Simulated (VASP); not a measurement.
Input of a VASP 6.6.1 run:

File POSCAR:

```
Zr
1.0
   -1.7987839886      1.7987839886      1.7987839886
    1.7987839886     -1.7987839886      1.7987839886
    1.7987839886      1.7987839886     -1.7987839886
Zr
1
Direct
    0.0000000000      0.0000000000      0.0000000000
```

File INCAR.step1:

```
SYSTEM = Zr
ALGO = Normal
EDIFF = 1E-4
ENCUT = 600
GGA = PE
ISMEAR = -1
ISPIN = 2
LASPH = .True.
LCHARG = .False.
LMAXMIX = 4
LREAL = .False.
LWAVE = .True.
MAGMOM = 1
NELM = 150
PREC = Accurate
SIGMA = 0.05
```

The input INCAR.step2:

```
SYSTEM = Zr
ALGO = Normal
EDIFF = 1E-6
EDIFFG = -0.01
ENCUT = 600
IBRION = 2
ISIF = 3
ISMEAR = -1
ISPIN = 2
ISTART = 1
LASPH = .True.
LCHARG = .False.
LMAXMIX = 4
LMIXTAU = .True.
LORBIT = 11
LREAL = .False.
LWAVE = .False.
MAGMOM = 1
METAGGA = R2SCAN
NELM = 150
NSW = 80
PREC = Accurate
SIGMA = 0.05
```

File KPOINTS:

```
k-points
0
Gamma
  12 12 12
  0 0 0
```

Potentials or basis: VASP PAW PBE potentials, release 64 (Zr_sv).

Launch:

```console
$ cat potpaw_PBE.64/Zr_sv/POTCAR > POTCAR
$ cp INCAR.step1 INCAR
$ mpirun -np 1 vasp_std > vasp.out
$ cp INCAR.step2 INCAR
$ mpirun -np 1 vasp_std > vasp.out
```

(1) Predict the net moment.

(2) Estimate the relaxed volume.

Answers

(1) 0.00 μB per cell.

(2) 22.97 Å³/atom.

Caveat: the PAW data sets were made with another functional, which shifts forces and pressure a little.

The r2SCAN cell relaxation behind this took 4.1 min of wall time on one MPI rank of Intel Xeon 6975P-C (Granite Rapids). The host was shared, so the time is rough.
